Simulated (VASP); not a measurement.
# Te2Mo (C2/m) in VASP: notebook

The runs below take Te2Mo through single point, with PBEsol, r2SCAN+rVV10.

All numbers are computed with VASP 6.6.1; they aren't measurements. Logs are shortened: lines on timing, memory, paths and dates and some standing lists are left out, and cuts for length are marked.

## (1) The cell of the first run

It takes space group C2/m (No. 12, monoclinic). The conventional cell has a = 7.587 Å, b = 4.412 Å, c = 9.425 Å, α = 90.00°, β = 105.53°, γ = 90.00°. Within 3.9 Å of Te (site symmetry m) lie 3 Mo at 2.94 to 2.95 Å and 6 Te at 3.41 to 3.59 Å. Te (site symmetry m) has 4 Mo at 2.66 to 2.76 Å and 6 Te at 3.19 to 3.43 Å within 3.5 Å. Mo (site symmetry m) has 7 Te at 2.66 to 2.95 Å within 3.5 Å.

## (2) Single point, PBEsol

Contents of INCAR:

```
SYSTEM = Te2Mo
ALGO     = Normal         ! electronic algorithm
EDIFF    = 1E-6           ! SCF threshold, eV
ENCUT    = 500            ! plane-wave cutoff, eV
GGA      = PS             ! functional
GGA_COMPAT= .False.      
ISIF     = 2              ! what is computed and relaxed
ISMEAR   = -1             ! smearing method
LASPH    = .True.         ! aspherical terms in the spheres
LCHARG   = .False.        ! write CHGCAR
LREAL    = .False.        ! projectors in reciprocal space
LWAVE    = .False.        ! write WAVECAR
NBANDS   = 35             ! bands
NELM     = 120            ! most SCF steps
PREC     = Accurate       ! precision mode
SIGMA    = 0.03           ! smearing width, eV
```

Contents of KPOINTS:

```
k-points
0
Gamma
  6 6 2
  0 0 0
```

Contents of POSCAR:

```
Te2Mo
1.0
    3.7933233989     -2.2060334038      0.0291941621
    3.7933233989      2.2060334038      0.0291941621
   -2.5924945665      0.0000000000      9.0612568909
Te Mo
4 2
Direct
    0.8794218317      0.8794218317      0.6394351400
    0.7041876839      0.7041876839      0.1074684294
    0.2958123161      0.2958123161      0.8925315706
    0.1205781683      0.1205781683      0.3605648600
    0.3993500082      0.3993500082      0.1960129979
    0.6006499918      0.6006499918      0.8039870021
```

Potentials or basis: VASP PAW PBE potentials, release 64 (Te, Mo_sv).

Started as:

```bash
$ cat potpaw_PBE.64/Te/POTCAR potpaw_PBE.64/Mo_sv/POTCAR > POTCAR
$ mpirun -np 1 vasp_std > vasp.out
```

OUTCAR:

```text
SYSTEM = Te2Mo
   EDIFF = 1E-6
   ENCUT = 500
   GGA = PS
   ISIF = 2
   ISMEAR = -1
   LASPH = .True.
   LREAL = .False.
   NELM = 120
   PREC = Accurate

 ion  position               nearest neighbor table
   1  0.879  0.879  0.639-   6 2.94   6 2.95   6 2.95   3 3.41   3 3.43   3 3.43   4 3.58   4 3.59
                             4 3.59
   2  0.704  0.704  0.107-   5 2.66   5 2.66   5 2.66   6 2.76   3 3.19   3 3.19   3 3.22   4 3.41
                             4 3.43   4 3.43
   3  0.296  0.296  0.893-   6 2.66   6 2.66   6 2.66   5 2.76   2 3.19   2 3.19   2 3.22   1 3.41
                             1 3.43   1 3.43
   4  0.121  0.121  0.361-   5 2.94   5 2.95   5 2.95   2 3.41   2 3.43   2 3.43   1 3.58   1 3.59
                             1 3.59
   5  0.399  0.399  0.196-   2 2.66   2 2.66   2 2.66   3 2.76   4 2.94   4 2.95   4 2.95
   6  0.601  0.601  0.804-   3 2.66   3 2.66   3 2.66   2 2.76   1 2.94   1 2.95   1 2.95

  LATTYP: Found a base centered monoclinic cell.
 ALAT       =     7.5868714785
 B/A-ratio  =     0.5815396794
 C/A-ratio  =     1.2422550161
 COS(beta)  =    -0.2676634879

  Lattice vectors:

 A1 = (   3.7933233989,  -2.2060334038,   0.0291941621)
 A2 = (   3.7933233989,   2.2060334038,   0.0291941621)
 A3 = (  -2.5924945665,   0.0000000000,   9.0612568909)

Analysis of symmetry for initial positions (statically):
=====================================================================
 Subroutine PRICEL returns:
 Original cell was already a primitive cell.

 Routine SETGRP: Setting up the symmetry group for a
 base centered monoclinic supercell.

 Subroutine GETGRP returns: Found  4 space group operations
 (whereof  4 operations were pure point group operations)
 out of a pool of  4 trial point group operations.

The static configuration has the point symmetry C_2h.

Analysis of symmetry for dynamics (positions and initial velocities):
=====================================================================
 Subroutine PRICEL returns:
 Original cell was already a primitive cell.

 Routine SETGRP: Setting up the symmetry group for a
 base centered monoclinic supercell.

 Subroutine GETGRP returns: Found  4 space group operations
 (whereof  4 operations were pure point group operations)
 out of a pool of  4 trial point group operations.

The dynamic configuration has the point symmetry C_2h.

 Subroutine INISYM returns: Found  4 space group operations
 (whereof  4 operations are pure point group operations),
 and found     1 'primitive' translations

----------------------------------------------------------------------------------------

                                     Primitive cell

  volume of cell :     151.9867

  direct lattice vectors                    reciprocal lattice vectors
     3.793323399 -2.206033404  0.029194162     0.131520937 -0.226651146  0.037629141
     3.793323399  2.206033404  0.029194162     0.131520937  0.226651146  0.037629141
    -2.592494567  0.000000000  9.061256891    -0.000847486  0.000000000  0.110117494

  length of vectors
     4.388250003  4.388250003  9.424829151     0.264734681  0.264734681  0.110120755

  position of ions in fractional coordinates (direct lattice)
     0.879421832  0.879421832  0.639435140
     0.704187684  0.704187684  0.107468429
     0.295812316  0.295812316  0.892531571
     0.120578168  0.120578168  0.360564860
     0.399350008  0.399350008  0.196012998
     0.600649992  0.600649992  0.803987002

  ion indices of the primitive-cell ions
   primitive index   ion index
                 1           1
                 2           2
                 3           3
                 4           4
                 5           5
                 6           6

----------------------------------------------------------------------------------------

 KPOINTS: k-points

Automatic generation of k-mesh.
 Grid dimensions read from file:
 generate k-points for:    6    6    2

 Generating k-lattice:

  Cartesian coordinates                     Fractional coordinates (reciprocal lattice)
     0.021920156 -0.037775191  0.006271524     0.166666667  0.000000000  0.000000000
     0.021920156  0.037775191  0.006271524     0.000000000  0.166666667  0.000000000
    -0.000423743  0.000000000  0.055058747     0.000000000  0.000000000  0.500000000

  Length of vectors
     0.044122447  0.044122447  0.055060377

  Shift w.r.t. Gamma in fractional coordinates (k-lattice)
     0.000000000  0.000000000  0.000000000

 Subroutine IBZKPT returns following result:
 ===========================================

 Found     26 irreducible k-points:

 Following reciprocal coordinates:
            Coordinates               Weight
  0.000000  0.000000  0.000000      1.000000
  0.166667 -0.000000 -0.000000      4.000000
  0.333333  0.000000 -0.000000      4.000000
  0.500000 -0.000000 -0.000000      2.000000
  0.166667  0.166667 -0.000000      2.000000
  0.333333  0.166667 -0.000000      4.000000
[... 16 lines left out ...]
  0.333333  0.333333  0.500000      2.000000
  0.500000  0.333333  0.500000      4.000000
 [... further k-points ...]
   k-points           NKPTS =     26   k-points in BZ     NKDIM =     26   number of bands    NBANDS=     35
   number of dos      NEDOS =    301   number of ions     NIONS =      6
   total plane-waves  NPLWV =  71680
   dimension x,y,z NGX =    32 NGY =   32 NGZ =   70
   dimension x,y,z NGXF=    64 NGYF=   64 NGZF=  140
   ions per type =               4   2
   NGX,Y,Z   is equivalent  to a cutoff of  12.12, 12.12, 12.35 a.u.
   NGXF,Y,Z  is equivalent  to a cutoff of  24.25, 24.25, 24.69 a.u.
 SYSTEM =  Te2Mo
   PREC   = accura    normal or accurate (medium, high low for compatibility)
   ISTART =      0    job   : 0-new  1-cont  2-samecut
   ICHARG =      2    charge: 1-file 2-atom 10-const
   ISPIN  =      1    spin polarized calculation?
   LNONCOLLINEAR =      F non collinear calculations
   LSORBIT =      F    spin-orbit coupling
   LASPH  =      T    aspherical Exc in radial PAW
   ENCUT  =  500.0 eV  36.75 Ry    6.06 a.u.   8.00  8.00 17.18*2*pi/ulx,y,z
   NELM   =    120;   NELMIN=  2; NELMDL= -5     # of ELM steps
   EDIFF  = 0.1E-05   stopping-criterion for ELM
   LREAL  =      F    real-space projection
   EDIFFG = 0.1E-04   stopping-criterion for IOM
   NSW    =      0    number of steps for IOM
   IBRION =     -1    ionic relax: 0-MD 1-quasi-New 2-CG
   NFREE  =      0    steps in history (QN), initial steepest desc. (CG)
   ISIF   =      2    stress and relaxation
   ISYM   =      2    0-nonsym 1-usesym 2-fastsym
   POTIM  = 0.5000    time-step for ionic-motion
   TEBEG  =    0.0;   TEEND  =   0.0 temperature during run
   PSTRESS=    0.0 pullay stress
   NELECT =      52.0000    total number of electrons
   NUPDOWN=      -1.0000    fix difference up-down
   EMIN   =  10.00;   EMAX   =-10.00  energy-range for DOS
   EFERMI =   0.00;   METHOD = LEGACY
   ISMEAR =    -1;   SIGMA  =   0.03  broadening in eV -4-tet -1-fermi 0-gaus
   EFERMI_NEDOS =   21; number of points for ismear=-14 and -15
   IALGO  =     38    algorithm
   IMIX   =      4    mixing-type and parameters
     AMIX     =   0.40;   BMIX     =  1.00
     AMIX_MAG =   1.60;   BMIX_MAG =  1.00
  volume/ion in A,a.u.               =      25.33       170.94
  Fermi-wavevector in a.u.,A,eV,Ry     =   1.145005  2.163746 17.837735  1.311037
  Thomas-Fermi vector in A             =   2.281695
   LORBIT       =      0    0 simple, 1 ext, 2 COOP (PROOUT), +10 PAW based schemes
   GGA     = PS    functional components
   LHFCALC =     F    Hartree Fock is set to
   AEXX    =    0.0000 exact exchange contribution
   IVDW    =     0    specifies the selected vdW correction
   LEPSILON=     F    determine dielectric tensor
   LRPA    =     F    only Hartree local field effects (RPA)
 non-spin polarized calculation
  energy-cutoff  :      500.00
  volume of cell :      151.99
 maximum number of plane-waves:      3874
   NGX = 17   NGY = 17   NGZ = 35

 number of electron      51.9999998 magnetization

 Free energy of the ion-electron system (eV)
  ---------------------------------------------------
  ext. energy  EPLUGINS =         0.00000000
  ---------------------------------------------------
  free energy    TOTEN  =       -35.87966247 eV

  energy without entropy =      -35.86524875  energy(sigma->0) =      -35.87245561

 E-fermi :   8.0118     XC(G=0): -10.5016

 val. band max:        8.0093010907   @ k =   0.5000   0.5000  -0.0000
 cond. band min:       8.0136107630   @ k =   0.5000  -0.0000  -0.0000
 fundamental gap:      0.0043096723
 Fermi energy:         8.0117799303

 k-point     1 :       0.0000    0.0000    0.0000
  band No.  band energies     occupation
      1     -52.5094      2.00000
      2     -52.5087      2.00000
      3     -26.7083      2.00000
      4     -26.6920      2.00000
      5     -26.6733      2.00000
      6     -26.6718      2.00000
[... 27 lines left out ...]
     34      11.8163      0.00000
     35      11.8677      0.00000

 k-point     2 :       0.1667   -0.0000   -0.0000
  band No.  band energies     occupation
      1     -52.5091      2.00000
      2     -52.5085      2.00000
      3     -26.7071      2.00000
      4     -26.6925      2.00000
      5     -26.6771      2.00000
      6     -26.6747      2.00000
[... 27 lines left out ...]
     34      11.6904      0.00000
     35      11.8196      0.00000

 k-point     3 :       0.3333    0.0000   -0.0000
  band No.  band energies     occupation
      1     -52.5087      2.00000
      2     -52.5083      2.00000
      3     -26.7046      2.00000
      4     -26.6947      2.00000
      5     -26.6859      2.00000
      6     -26.6834      2.00000
[... 27 lines left out ...]
     34      11.6552      0.00000
     35      12.3599      0.00000

 k-point     4 :       0.5000   -0.0000   -0.0000
  band No.  band energies     occupation
      1     -52.5084      2.00000
      2     -52.5082      2.00000
      3     -26.7034      2.00000
      4     -26.6974      2.00000
      5     -26.6893      2.00000
      6     -26.6873      2.00000
[... 27 lines left out ...]
     34      11.7068      0.00000
     35      12.8068      0.00000

 k-point     5 :       0.1667    0.1667   -0.0000
  band No.  band energies     occupation
      1     -52.5091      2.00000
      2     -52.5085      2.00000
      3     -26.7070      2.00000
      4     -26.6926      2.00000
      5     -26.6780      2.00000
      6     -26.6756      2.00000
[... 638 lines left out ...]
 k-point    22 :      -0.1667    0.1667    0.5000
  band No.  band energies     occupation
      1     -52.5088      2.00000
      2     -52.5083      2.00000
      3     -26.7051      2.00000
      4     -26.6939      2.00000
      5     -26.6822      2.00000
      6     -26.6805      2.00000
[... 27 lines left out ...]
     34      11.7071      0.00000
     35      13.0121      0.00000

 k-point    23 :       0.3333    0.3333    0.5000
  band No.  band energies     occupation
      1     -52.5087      2.00000
      2     -52.5083      2.00000
      3     -26.7042      2.00000
      4     -26.6955      2.00000
      5     -26.6863      2.00000
      6     -26.6850      2.00000
[... 27 lines left out ...]
     34      11.7865      0.00000
     35      12.4229      0.00000

 k-point    24 :       0.5000    0.3333    0.5000
  band No.  band energies     occupation
      1     -52.5084      2.00000
      2     -52.5082      2.00000
      3     -26.7023      2.00000
      4     -26.6980      2.00000
      5     -26.6878      2.00000
      6     -26.6874      2.00000
[... 27 lines left out ...]
     34      11.7508      0.00000
     35      13.0194      0.00000

 [... further k-points ...]

------------------------ aborting loop because EDIFF is reached ----------------------------------------

  FORCE on cell =-STRESS in cart. coord.  units (eV):
  Direction    XX          YY          ZZ          XY          YZ          ZX
  --------------------------------------------------------------------------------------
  -------------------------------------------------------------------------------------
  Total        0.0697843      0.0845045      0.0507970      0.0000000      0.0000000     -0.0041171
  in kB        0.7356350      0.8908089      0.5354795      0.0000000      0.0000000     -0.0434006
  external PRESSURE =       0.7206412 kB  Pullay stress =       0.0000000 kB

 VOLUME and BASIS-vectors are now :
 -----------------------------------------------------------------------------
  energy-cutoff  :      500.00
  volume of cell :      151.99
      direct lattice vectors                 reciprocal lattice vectors
     3.793323399 -2.206033404  0.029194162     0.131520937 -0.226651146  0.037629141
     3.793323399  2.206033404  0.029194162     0.131520937  0.226651146  0.037629141
    -2.592494567  0.000000000  9.061256891    -0.000847486  0.000000000  0.110117494

 POSITION                                       TOTAL-FORCE (eV/Angst)
 -----------------------------------------------------------------------------------
      5.01413      0.00000      5.84543        -0.001068      0.000000     -0.009218
      5.06381      0.00000      1.01492         0.001067      0.000000      0.005534
     -0.06966      0.00000      8.10473        -0.001067      0.000000     -0.005534
     -0.01998      0.00000      3.27421         0.001068      0.000000      0.009218
      2.52156      0.00000      1.79944        -0.005129      0.000000      0.010443
      2.47259      0.00000      7.32020         0.005129      0.000000     -0.010443
 -----------------------------------------------------------------------------------
    total drift:                                0.000000      0.000000      0.000000

  FREE ENERGIE OF THE ION-ELECTRON SYSTEM (eV)
  ---------------------------------------------------
  free  energy   TOTEN  =       -35.8796624691 eV

  energy  without entropy=      -35.8652487452  energy(sigma->0) =      -35.87245561
```

Wall time 4.4 min (1 thread of Oxide Virtual Turin-like, shared host); peak memory 0.27 GiB.

What came out:

| Item | Value |
| --- | --- |
| Free energy | -35.8797 eV |
| Pressure | 0.1 GPa |
| Largest force | 0.012 eV/Å |
| Band gap on the k mesh | zero (bands 26 and 27 overlap by 0.39 eV) |

Forces on the atoms (eV/Å):
```
Te  -0.001  0.000 -0.009
Te   0.001  0.000  0.006
Te  -0.001  0.000 -0.006
Te   0.001  0.000  0.009
Mo  -0.005  0.000  0.010
Mo   0.005  0.000 -0.010
```

Caveat: the PAW data sets were made with another functional, which shifts forces and pressure a little; spin-orbit coupling is left out, which moves the levels of the heavy elements.

[end of part 1 of 2]
